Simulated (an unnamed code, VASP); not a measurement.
# InGaN2 in VASP and in the unnamed code

```
In Ga N
1.0
     3.39929    0.00000    0.00000
    -1.69964    2.94387    0.00000
     0.00000    0.00000    5.55161
In Ga N
1 1 2
Direct
  0.00000 0.00000 0.99840
  0.66667 0.33333 0.49536
  0.66667 0.33333 0.14562
  0.00000 0.00000 0.60222
```

Alike in both runs: task single point; functional PBEsol; k mesh 3 × 3 × 2; no spin polarisation.

|  | VASP | unnamed code |
| --- | --- | --- |
| version | VASP 6.6.1 | unnamed code |
| potentials or method | VASP PAW PBE potentials, release 64 (In_d, Ga_d, N) | plane waves, PAW |
| plane-wave cutoff (eV) | 600 | 420 |
| occupations | gaussian, width 0.01 eV | fixed |
| valence electrons in the cell | 36 | 36 |

|  | VASP | unnamed code | unnamed code less VASP |
| --- | --- | --- | --- |
| gap on the k mesh at the Fermi level (eV) | 0.13 | 0.14 | +0.006 |

VASP's potentials were made for PBE, not for PBEsol.

The k mesh is coarse, so the values compare programs but aren't converged.
